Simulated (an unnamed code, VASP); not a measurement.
## Sb2C3: VASP beside the unnamed code

```
Sb C
1.0
     0.00000    4.38991    4.69372
     3.82723    0.00000    4.69372
     3.82723    4.38991    0.00000
Sb C
4 6
Direct
  0.65736 0.34264 0.65736
  0.34264 0.65736 0.34264
  0.75000 0.75000 0.75000
  0.25000 0.25000 0.25000
  0.03763 0.22387 0.96237
  0.22387 0.03763 0.77613
  0.96237 0.77613 0.03763
  0.77613 0.96237 0.22387
  0.82640 0.17360 0.17360
  0.17360 0.82640 0.82640
```

Alike in both runs: functional PBE; k mesh 8 × 8 × 8; occupations gaussian, width 0.1 eV; no spin polarisation.

The unnamed code relaxed the structure, and its values are those at the end. VASP's run is a single point on that final structure, the one shown.

|  | VASP | unnamed code |
| --- | --- | --- |
| version | VASP 6.6.1 | unnamed code |
| potentials or method | VASP PAW PBE potentials, release 64 (Sb, C) | scalar-relativistic, plane waves, PAW |
| plane-wave cutoff (eV) | 520 | 420 |
| valence electrons in the cell | 44 | 84 |

The unnamed code gave:

| Item | Value |
| --- | --- |
| gap on the k mesh at the Fermi level (eV) | none |
| pressure (GPa) | 0.0 |
| rms of the force components (eV/Å) | 0.001 |

Question: Estimate VASP's values.

Answer: gap on the k mesh at the Fermi level (eV): none; pressure (GPa): 0.0; rms of the force components (eV/Å): 0.028.

A gap of «none» marks a metal or a gap that the smearing closes. With one functional, cell and mesh, what is left measures potentials, basis and numerics. VASP's potentials hold 44 valence electrons a cell and the unnamed code's 84, so a difference there can come from the potentials and not from the codes.

Spin-orbit coupling is off throughout.

Time and hardware:

- unnamed code: 12 min of wall time on 1 thread of an Intel Xeon at 2.5 GHz (Skylake/Cascade Lake), started by `dft run input.yaml --threads 1 --pin off --max-ram 2560MiB --backend cpu --events-out ev --progress --plain --runs-dir out`.

Each run was timed once on a shared host, so it is rough. The unnamed code's time covers its whole relaxation, of 8 steps. The unnamed code was a development build.
